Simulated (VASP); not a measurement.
Crystal: Ni.

```xyz
1
Lattice="0.0000 1.6750 1.6750 1.6750 0.0000 1.6750 1.6750 1.6750 0.0000" Properties=species:S:1:pos:R:3 pbc="T T T"
Ni    0.0000    0.0000    0.0000
```

Base run:

| Item | Value |
| --- | --- |
| Program | VASP 6.6.1 |
| Functional | PBE |
| Potentials or basis | VASP PAW PBE potentials, release 64 (Ni) |
| Cutoff | 600 eV |
| k mesh | 14 × 14 × 14 |
| Occupations | fermi-dirac, width 0.1 eV |
| Spin | collinear spin, ferromagnetic start |
| Starting moments | [0.3] μB |

Its results: pressure 41.2 GPa; net moment 0.54 μB per cell.

The run is repeated on the same cell with these changes: spin from collinear spin, ferromagnetic start to collinear spin; moments at the start from [0.3] to [0.02]. What comes out?

Pressure 40.4 GPa; net moment 0.00 μB per cell.

Caveats: the cell stands under pressure.

Cost: of two timed runs behind this (PBE single point), the shorter took 36 s of wall time and the longer 56 s, on one MPI rank of Intel Xeon 8481C. Launch command: `mpirun -np 1 vasp_std > vasp.out`. The hosts were shared, so the times are rough.
